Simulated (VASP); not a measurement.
**GaAs: single point with HSE06**

The system is GaAs.

```xyz
4
Lattice="3.7322 0.0000 0.0000 -1.8661 3.2322 0.0000 0.0000 0.0000 6.3328" Properties=species:S:1:pos:R:3 pbc="T T T"
Ga    0.0000    0.0000    0.0000
Ga    0.0000    0.0000    3.1664
As    0.0000    2.1548    1.5832
As    1.8661    1.0774    4.7496
```

| Property | Result |
| --- | --- |
| Program | VASP 6.6.1 |
| Task | single point |
| Functional | HSE06 |
| Potentials or basis | VASP PAW PBE potentials, release 64 (Ga_d, As) |
| Cutoff | 520 eV |
| k mesh | 6 × 6 × 2 |
| Occupations | fermi-dirac, width 0.5 eV |
| Spin | no spin polarisation |
| Dipole correction | no |
| Grid for exact exchange (PRECFOCK) | Normal |
| Further INCAR settings | ALGO = Normal; EDIFF = 1e-06; NBANDS = 26 |
| Share of exact exchange | 0.25 |
| Screening parameter | 0.2079 1/Å |

| Property | Result |
| --- | --- |
| Pressure | 1.2 GPa |
| Band gap on the k mesh | zero (bands 18 and 19 overlap by 4.11 eV) |

Levels at points of the mesh, in eV from the Fermi level:
```tsv
k point	band 15	band 16	band 17	band 18	band 19	band 20	band 21	band 22
(0.00, 0.00, 0.00)	-0.27	-0.27	0.03	0.28	0.28	3.06	5.65	5.65
(0.50, 0.00, 0.00)	-5.12	-4.81	-2.96	0.05	1.38	1.81	3.00	3.36
(0.00, 0.00, 0.50)	0.06	0.06	0.06	0.06	2.63	2.63	5.05	5.05
(0.50, 0.00, 0.50)	-2.28	-2.28	-1.91	-1.91	-0.36	-0.36	3.85	3.85
```

Wall time 110 min on 1 thread of Intel(R) Xeon(R) Platinum 8259CL CPU @ 2.50GHz (Skylake/Cascade Lake), on a shared host, peak memory 0.34 GiB.

Caveat: the k points lie up to 0.50 Å⁻¹ apart, too coarse for converged energies and pressures of a metal; so wide a smearing shifts energies and pressures; the PAW data sets were made with another functional, which shifts forces and pressure a little.
